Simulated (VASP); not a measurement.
# InP (F-43m) in VASP: a series of runs

Runs on InP. Level: LDA. Tasks: elastic constants.

All numbers are computed with VASP 6.6.1; they aren't measurements. Logs are shortened: lines on timing, memory, paths and dates and some standing lists are left out, and cuts for length are marked.

## 1. The cell of the first run

The structure is cubic, space group F-43m (No. 216). The conventional cell has a = 5.827 Å, b = 5.827 Å, c = 5.827 Å, α = 90.00°, β = 90.00°, γ = 90.00°. Within 3.3 Å of In (site symmetry -43m) lie 4 P at 2.52 Å. P (site symmetry -43m) has 4 In at 2.52 Å within 3.3 Å.

## 2. Elastic constants, LDA

File INCAR:

```
SYSTEM = InP
PREC = Accurate
ENCUT = 600
EDIFF = 1E-8
ISMEAR = 0
SIGMA = 0.01
LREAL = .FALSE.
LASPH = .TRUE.
NELM = 60
ALGO = Normal
ISIF = 3
LWAVE = .FALSE.
LCHARG = .FALSE.
IBRION = 6
NFREE = 2
POTIM = 0.015
NSW = 1
```

File KPOINTS:

```
regular mesh
0
G
  10 10 10
  0 0 0
```

File POSCAR:

```
InP
1.0
    0.0000000000      2.9134367943      2.9134367943
    2.9134367943      0.0000000000      2.9134367943
    2.9134367943      2.9134367943      0.0000000000
In P
1 1
Direct
    0.0000000000      0.0000000000      0.0000000000
    0.7500000000      0.7500000000      0.7500000000
```

Potentials or basis: VASP PAW LDA potentials, release 64 (In_d, P).

Launch:

```
> cat potpaw_LDA.64/In_d/POTCAR potpaw_LDA.64/P/POTCAR > POTCAR
> mpirun -np 1 vasp_std > vasp.out
```

OUTCAR:

```text
SYSTEM = InP
   PREC = Accurate
   ENCUT = 600
   EDIFF = 1E-8
   ISMEAR = 0
   LREAL = .FALSE.
   LASPH = .TRUE.
   NELM = 60
   ISIF = 3
   IBRION = 6
   NFREE = 2
   POTIM = 0.015
   NSW = 1

 ion  position               nearest neighbor table
   1  0.000  0.000  0.000-   2 2.52   2 2.52   2 2.52   2 2.52
   2  0.750  0.750  0.750-   1 2.52   1 2.52   1 2.52   1 2.52

  LATTYP: Found a face centered cubic cell.
 ALAT       =     5.8268735886

  Lattice vectors:

 A1 = (   0.0000000000,   2.9134367943,   2.9134367943)
 A2 = (   2.9134367943,   0.0000000000,   2.9134367943)
 A3 = (   2.9134367943,   2.9134367943,   0.0000000000)

Analysis of symmetry for initial positions (statically):
=====================================================================
 Subroutine PRICEL returns:
 Original cell was already a primitive cell.

 Routine SETGRP: Setting up the symmetry group for a
 face centered cubic supercell.

 Subroutine GETGRP returns: Found 24 space group operations
 (whereof 24 operations were pure point group operations)
 out of a pool of 48 trial point group operations.

The static configuration has the point symmetry T_d .

Analysis of symmetry for dynamics (positions and initial velocities):
=====================================================================
 Subroutine PRICEL returns:
 Original cell was already a primitive cell.

 Routine SETGRP: Setting up the symmetry group for a
 face centered cubic supercell.

 Subroutine GETGRP returns: Found 24 space group operations
 (whereof 24 operations were pure point group operations)
 out of a pool of 48 trial point group operations.

The dynamic configuration has the point symmetry T_d .

 Subroutine INISYM returns: Found 24 space group operations
 (whereof 24 operations are pure point group operations),
 and found     1 'primitive' translations

----------------------------------------------------------------------------------------

                                     Primitive cell

  volume of cell :      49.4592

  direct lattice vectors                    reciprocal lattice vectors
     0.000000000  2.913436794  2.913436794    -0.171618619  0.171618619  0.171618619
     2.913436794  0.000000000  2.913436794     0.171618619 -0.171618619  0.171618619
     2.913436794  2.913436794  0.000000000     0.171618619  0.171618619 -0.171618619

  length of vectors
     4.120221828  4.120221828  4.120221828     0.297252168  0.297252168  0.297252168

  position of ions in fractional coordinates (direct lattice)
     0.000000000  0.000000000  0.000000000
     0.750000000  0.750000000  0.750000000

  ion indices of the primitive-cell ions
   primitive index   ion index
                 1           1
                 2           2

----------------------------------------------------------------------------------------

 KPOINTS: regular mesh

Automatic generation of k-mesh.
 Grid dimensions read from file:
 generate k-points for:   10   10   10

 Generating k-lattice:

  Cartesian coordinates                     Fractional coordinates (reciprocal lattice)
    -0.017161862  0.017161862  0.017161862     0.100000000  0.000000000  0.000000000
[... 113 lines left out ...]
  FORCE on cell =-STRESS in cart. coord.  units (eV):
  Direction    XX          YY          ZZ          XY          YZ          ZX
  --------------------------------------------------------------------------------------
  -------------------------------------------------------------------------------------
  Total        0.0184240      0.0184240      0.0184240      0.0000000      0.0000000      0.0000000
  in kB        0.5968267      0.5968267      0.5968267      0.0000000      0.0000000      0.0000000
  external PRESSURE =       0.5968267 kB  Pullay stress =       0.0000000 kB
[... 89 lines left out ...]
  FREE ENERGIE OF THE ION-ELECTRON SYSTEM (eV)
  ---------------------------------------------------
  free  energy   TOTEN  =        -9.6704868046 eV

  energy  without entropy=       -9.6704868046  energy(sigma->0) =       -9.67048680

[... ionic steps 4 to 14 ...]

--------------------------------------- Ionic step       15  -------------------------------------------

 number of electron      18.0000001 magnetization

------------------------ aborting loop because EDIFF is reached ----------------------------------------
[... 67 lines left out ...]
--------------------------------------- Ionic step       17  -------------------------------------------

 number of electron      18.0000001 magnetization

 Free energy of the ion-electron system (eV)
  ---------------------------------------------------
  ext. energy  EPLUGINS =         0.00000000
  ---------------------------------------------------
  free energy    TOTEN  =        -9.67338674 eV

  energy without entropy =       -9.67338674  energy(sigma->0) =       -9.67338674

 E-fermi :   5.3213     XC(G=0):  -9.6866

 val. band max:        5.2314455519   @ k =   0.0000   0.0000   0.0000
 cond. band min:       5.8094492920   @ k =   0.0000   0.0000   0.0000
 fundamental gap:      0.5780037401
 Fermi energy:         5.3213166003

 k-point     1 :       0.0000    0.0000    0.0000
  band No.  band energies     occupation
      1      -9.0251      2.00000
      2      -9.0213      2.00000
      3      -9.0169      2.00000
      4      -8.8569      2.00000
      5      -8.8569      2.00000
      6      -6.4636      2.00000
      7       5.1744      2.00000
      8       5.2038      2.00000
      9       5.2314      2.00000
     10       5.8094      0.00000
     11       9.1492      0.00000
     12       9.1662      0.00000
     13       9.1849      0.00000
[... 354 lines left out ...]
  band No.  band energies     occupation
      1      -9.1791      2.00000
      2      -8.9397      2.00000
      3      -8.9354      2.00000
      4      -8.8961      2.00000
      5      -8.8280      2.00000
      6      -4.7237      2.00000
      7       0.3523      2.00000
      8       2.9013      2.00000
      9       3.1991      2.00000
     10       7.2859      0.00000
     11       8.1309      0.00000
     12      11.9630      0.00000
     13      12.6405      0.00000

 [... further k-points ...]

------------------------ aborting loop because EDIFF is reached ----------------------------------------

  FORCE on cell =-STRESS in cart. coord.  units (eV):
  Direction    XX          YY          ZZ          XY          YZ          ZX
  --------------------------------------------------------------------------------------
  -------------------------------------------------------------------------------------
  Total        0.0186846      0.0213326      0.0213326      0.0000000     -0.1249218      0.0000000
  in kB        0.6052670      0.6910469      0.6910469      0.0000000     -4.0467096      0.0000000
  external PRESSURE =       0.6624536 kB  Pullay stress =       0.0000000 kB
[... 17 lines left out ...]
  FREE ENERGIE OF THE ION-ELECTRON SYSTEM (eV)
  ---------------------------------------------------
  free  energy   TOTEN  =        -9.6733867387 eV

  energy  without entropy=       -9.6733867387  energy(sigma->0) =       -9.67338674

 INTERNAL STRAIN TENSORS FROM STRAINED CELLS
 ============================================

 INTERNAL STRAIN TENSOR FOR ION    1 for displacements in x,y,z  (eV/Angst):
          X           Y           Z          XY          YZ          ZX
  --------------------------------------------------------------------------------
  x     0.00000     0.00000     0.00000     0.00000    -8.34162     0.00000
  y    -0.00000    -0.00000     0.00000    -0.00000    -0.00000    -8.34270
  z    -0.00000    -0.00000     0.00000    -8.34220    -0.00000    -0.00000

 INTERNAL STRAIN TENSORS FROM DISPLACED ATOMS
 ============================================

 INTERNAL STRAIN TENSOR FOR ION    1 for displacements in x,y,z  (eV/Angst):
          X           Y           Z          XY          YZ          ZX
  --------------------------------------------------------------------------------
  x     0.00000     0.00000     0.00000     0.00000    -8.34232     0.00000
  y    -0.00000    -0.00000    -0.00000     0.00000     0.00000    -8.34232
  z     0.00000     0.00000     0.00000    -8.34232     0.00000     0.00000

 INTERNAL STRAIN TENSOR FOR ION    2 for displacements in x,y,z  (eV/Angst):
          X           Y           Z          XY          YZ          ZX
  --------------------------------------------------------------------------------
  x     0.00000     0.00000     0.00000     0.00000     8.33142     0.00000
  y     0.00000     0.00000     0.00000     0.00000     0.00000     8.33142
  z     0.00000     0.00000     0.00000     8.33142     0.00000     0.00000

 Eigenvectors and eigenvalues of the dynamical matrix
 ----------------------------------------------------

   1 f  =    9.081692 THz    57.061955 2PiTHz  302.932643 cm-1    37.558844 meV
             X         Y         Z           dx          dy          dz
      0.000000  0.000000  0.000000     0.000000    0.000000   -0.460999
      4.370155  4.370155  4.370155     0.000000    0.000000    0.887401
[... 21 lines left out ...]
   6 f/i=    0.000771 THz     0.004842 2PiTHz    0.025705 cm-1     0.003187 meV
             X         Y         Z           dx          dy          dz
      0.000000  0.000000  0.000000     0.024389    0.867428   -0.185619
      4.370155  4.370155  4.370155     0.012670    0.450623   -0.096428

--------------------------------------------------------------------------------------------------------

 ELASTIC MODULI CONTR FROM IONIC RELAXATION (kBar)
 Direction    XX          YY          ZZ          XY          YZ          ZX
 --------------------------------------------------------------------------------
 XX          -0.0000     -0.0000     -0.0000      0.0000      0.0000     -0.0000
 YY          -0.0000     -0.0000     -0.0000      0.0000      0.0000     -0.0000
 ZZ          -0.0000     -0.0000     -0.0000      0.0000      0.0000     -0.0000
 XY           0.0000      0.0000      0.0000   -273.4708      0.0000      0.0000
 YZ           0.0000      0.0000      0.0000      0.0000   -273.4708      0.0000
 ZX          -0.0000     -0.0000     -0.0000      0.0000      0.0000   -273.4708
 --------------------------------------------------------------------------------

 TOTAL ELASTIC MODULI (kBar)
 Direction    XX          YY          ZZ          XY          YZ          ZX
 --------------------------------------------------------------------------------
 XX        1009.0984    569.1233    569.1233      0.0000      0.0000     -0.0000
 YY         569.1233   1009.0984    569.1233      0.0000      0.0000     -0.0000
 ZZ         569.1233    569.1233   1009.0984      0.0000      0.0000     -0.0000
 XY           0.0000      0.0000      0.0000    457.1265      0.0000      0.0000
 YZ           0.0000      0.0000      0.0000      0.0000    457.1265      0.0000
 ZX          -0.0000     -0.0000     -0.0000      0.0000      0.0000    457.1265
 --------------------------------------------------------------------------------
```

Wall time 36 min (1 thread of Oxide Virtual Turin-like, shared host); peak memory 0.45 GiB.

What came out:

- Elastic constants C11, C12, C44: 101, 57, 46 GPa
- Voigt bulk modulus: 72 GPa
- Highest phonon frequency at Γ, LO-TO splitting left out: 303 cm⁻¹

Phonon frequencies in cm⁻¹ (negative: imaginary):
| q point | frequencies |
| --- | --- |
| (0.000, 0.000, 0.000) | 0 0 0 303 303 303 |

Elastic tensor in Voigt notation (GPa, in the Cartesian axes of the cell as first typed):
```
101  57  57   0   0   0
 57 101  57   0   0   0
 57  57 101   0   0   0
  0   0   0  46   0   0
  0   0   0   0  46   0
  0   0   0   0   0  46
```

Clamped-ion elastic tensor (GPa):
```
101  57  57   0   0   0
 57 101  57   0   0   0
 57  57 101   0   0   0
  0   0   0  73   0   0
  0   0   0   0  73   0
  0   0   0   0   0  73
```

Caveat: spin-orbit coupling is left out, which moves the levels of the heavy elements.

## 3. Elastic constants, LDA

INCAR: that of step 2 with these lines changed.

```diff
@@ -12,3 +12,4 @@
 LWAVE = .FALSE.
-LCHARG = .FALSE.
+LCHARG = .TRUE.
+GGA = CA
 IBRION = 6
```

KPOINTS is that of step 2.

POSCAR is that of step 2.

Potentials or basis: VASP PAW LDA potentials, release 64 (In_d, P).

Launch:

```
> cat potpaw_LDA.64/In_d/POTCAR potpaw_LDA.64/P/POTCAR > POTCAR
> mpirun -np 1 vasp_std > vasp.out
```

OUTCAR:

```text
SYSTEM = InP
   PREC = Accurate
   ENCUT = 600
   EDIFF = 1E-8
   ISMEAR = 0
   LREAL = .FALSE.
   LASPH = .TRUE.
   NELM = 60
   ISIF = 3
   GGA = CA
   IBRION = 6
   NFREE = 2
   POTIM = 0.015
   NSW = 1

 ion  position               nearest neighbor table
   1  0.000  0.000  0.000-   2 2.52   2 2.52   2 2.52   2 2.52
   2  0.750  0.750  0.750-   1 2.52   1 2.52   1 2.52   1 2.52

  LATTYP: Found a face centered cubic cell.
 ALAT       =     5.8268735886

  Lattice vectors:

 A1 = (   0.0000000000,   2.9134367943,   2.9134367943)
 A2 = (   2.9134367943,   0.0000000000,   2.9134367943)
 A3 = (   2.9134367943,   2.9134367943,   0.0000000000)
[... 808 lines left out ...]
          X           Y           Z          XY          YZ          ZX
  --------------------------------------------------------------------------------
  x     0.00000     0.00000     0.00000     0.00000    -8.34232     0.00000
  y    -0.00000    -0.00000    -0.00000     0.00000     0.00000    -8.34232
  z     0.00000     0.00000     0.00000    -8.34232     0.00000     0.00000

 INTERNAL STRAIN TENSOR FOR ION    2 for displacements in x,y,z  (eV/Angst):
          X           Y           Z          XY          YZ          ZX
  --------------------------------------------------------------------------------
  x     0.00000     0.00000     0.00000     0.00000     8.33142     0.00000
  y     0.00000     0.00000     0.00000     0.00000     0.00000     8.33142
  z     0.00000     0.00000     0.00000     8.33142     0.00000     0.00000

 Eigenvectors and eigenvalues of the dynamical matrix
 ----------------------------------------------------

   1 f  =    9.081692 THz    57.061955 2PiTHz  302.932643 cm-1    37.558844 meV
             X         Y         Z           dx          dy          dz
      0.000000  0.000000  0.000000     0.000000    0.000000   -0.460999
      4.370155  4.370155  4.370155     0.000000    0.000000    0.887401
[... 21 lines left out ...]
   6 f/i=    0.000771 THz     0.004842 2PiTHz    0.025705 cm-1     0.003187 meV
             X         Y         Z           dx          dy          dz
      0.000000  0.000000  0.000000     0.024389    0.867428   -0.185619
      4.370155  4.370155  4.370155     0.012670    0.450623   -0.096428

--------------------------------------------------------------------------------------------------------

 ELASTIC MODULI CONTR FROM IONIC RELAXATION (kBar)
 Direction    XX          YY          ZZ          XY          YZ          ZX
 --------------------------------------------------------------------------------
 XX          -0.0000     -0.0000     -0.0000      0.0000      0.0000     -0.0000
 YY          -0.0000     -0.0000     -0.0000      0.0000      0.0000     -0.0000
 ZZ          -0.0000     -0.0000     -0.0000      0.0000      0.0000     -0.0000
 XY           0.0000      0.0000      0.0000   -273.4708      0.0000      0.0000
 YZ           0.0000      0.0000      0.0000      0.0000   -273.4708      0.0000
 ZX          -0.0000     -0.0000     -0.0000      0.0000      0.0000   -273.4708
 --------------------------------------------------------------------------------

 TOTAL ELASTIC MODULI (kBar)
 Direction    XX          YY          ZZ          XY          YZ          ZX
 --------------------------------------------------------------------------------
 XX        1009.0984    569.1233    569.1233      0.0000      0.0000     -0.0000
 YY         569.1233   1009.0984    569.1233      0.0000      0.0000     -0.0000
 ZZ         569.1233    569.1233   1009.0984      0.0000      0.0000     -0.0000
 XY           0.0000      0.0000      0.0000    457.1265      0.0000      0.0000
 YZ           0.0000      0.0000      0.0000      0.0000    457.1265      0.0000
 ZX          -0.0000     -0.0000     -0.0000      0.0000      0.0000    457.1265
 --------------------------------------------------------------------------------
```

stdout:

```text
POSCAR found type information on POSCAR InP
 POSCAR found :  2 types and       2 ions
 scaLAPACK will be used
 LDA part: xc-table for (Slater(with rela. corr.)+CA(PZ))
 , standard interpolation
 POSCAR, INCAR and KPOINTS ok, starting setup
 FFT: planning ... GRIDC
 FFT: planning ... GRID_SOFT
 FFT: planning ... GRID
 WAVECAR not read
 entering main loop
 Found     2 degrees of freedom:
 Adding 6 more for cell shape distortion
 Finite differences POTIM= 0.01500 DOF=   8
 bond charge predicted
 Finite differences progress:
 bond charge predicted
 Finite differences progress:
 bond charge predicted
 Finite differences progress:
 bond charge predicted
 Finite differences progress:
 bond charge predicted
 Finite differences progress:
 bond charge predicted
 Finite differences progress:
 bond charge predicted
 Finite differences progress:
 bond charge predicted
 Finite differences progress:
 bond charge predicted
 Finite differences progress:
 bond charge predicted
 Finite differences progress:
 bond charge predicted
 Finite differences progress:
 bond charge predicted
 Finite differences progress:
 bond charge predicted
 Finite differences progress:
 bond charge predicted
 Finite differences progress:
 bond charge predicted
 Finite differences progress:
 bond charge predicted
 Finite differences progress:
```

Run time: 38 min. Hardware: 1 thread of Oxide Virtual Turin-like, shared host; peak memory 0.44 GiB.

What came out:

```yaml
Elastic_constants_C11_C12_C44: 101, 57, 46 GPa
Voigt_bulk_modulus: 72 GPa
Highest_phonon_frequency_at_Γ_LO-TO_splitting_left_out: 303 cm⁻¹
```

Phonon frequencies in cm⁻¹ (negative: imaginary):
```tsv
q point	frequencies
(0.000, 0.000, 0.000)	0 0 0 303 303 303
```

Elastic tensor in Voigt notation (GPa, in the Cartesian axes of the cell as first typed):
```
101  57  57   0   0   0
 57 101  57   0   0   0
 57  57 101   0   0   0
  0   0   0  46   0   0
  0   0   0   0  46   0
  0   0   0   0   0  46
```

Clamped-ion elastic tensor (GPa):
```
101  57  57   0   0   0
 57 101  57   0   0   0
 57  57 101   0   0   0
  0   0   0  73   0   0
  0   0   0   0  73   0
  0   0   0   0   0  73
```

Caveat: spin-orbit coupling is left out, which moves the levels of the heavy elements.
